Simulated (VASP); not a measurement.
**ErSb2: single point with PBE**

The system is ErSb2.

```xyz
3
Lattice="1.7697 -3.1488 0.0000 1.7697 3.1488 0.0000 0.0000 0.0000 7.6046" Properties=species:S:1:pos:R:3 pbc="T T T"
Er    0.0000    0.0000    0.0000
Sb    0.8848    1.5744    2.4485
Sb    0.8848   -1.5744    5.1561
```

```json
{"Program": "VASP 6.6.1", "Task": "single point", "Functional": "PBE", "Potentials or basis": "VASP PAW PBE potentials, release 64 (Er, Sb)", "Cutoff": "520 eV", "k mesh": "9 × 9 × 4", "Occupations": "fermi-dirac, width 0.05 eV", "Spin": "collinear spin, ferromagnetic start", "Starting moments": "[4.5, 0.0, 0.0] μB", "Dipole correction": "no", "Further INCAR settings": "ALGO = Normal; EDIFF = 1e-06; NBANDS = 27"}
```

```json
{
 "Pressure": "0.6 GPa",
 "Largest force": "0.148 eV/Å",
 "Net moment": "2.50 μB per cell",
 "Site moments": "Er +2.50; Sb -0.01 μB",
 "Valence electrons inside the program's atomic spheres": "Er 19.65; Sb 2.38"
}
```

Forces in eV/Å, atoms in the order of the input:
```
Er   0.000  0.000  0.000
Sb   0.000  0.000  0.148
Sb   0.000  0.000 -0.148
```

Stress tensor (GPa, compression positive):
```
0.16 0.00 0.00
0.00 0.52 0.00
0.00 0.00 1.25
```

Levels at points of the mesh, in eV from the Fermi level:
Spin up:
```csv
k point,band 13,band 14,band 15,band 16,band 17,band 18,band 19,band 20,band 21,band 22
"(0.00, 0.00, 0.00)",-2.07,-1.98,-0.31,0.96,2.30,2.44,2.49,2.57,2.82,4.09
"(0.00, 0.00, 0.50)",-2.11,-2.05,-1.98,1.78,1.91,2.53,2.70,2.76,2.85,4.18
```
Spin down:
```csv
k point,band 11,band 12,band 13,band 14,band 15,band 16,band 17,band 18,band 19,band 20
"(0.00, 0.00, 0.00)",-0.67,-0.23,-0.02,0.01,0.12,1.10,2.38,2.50,2.58,2.65
"(0.00, 0.00, 0.50)",-0.69,-0.67,-0.02,0.09,0.11,1.83,2.04,2.70,2.75,2.93
```

Run time: 16 min on 1 thread of Intel(R) Xeon(R) Platinum 8488C (Sapphire Rapids), on a shared host, peak memory 0.45 GiB.

Caveat: the magnetic or orbital state may not be the lowest; spin-orbit coupling is left out, which moves the levels of the heavy elements; semilocal functionals describe open f shells poorly, which spoils levels, moments and volumes. The state reached can hang on the start; a lower one may exist.
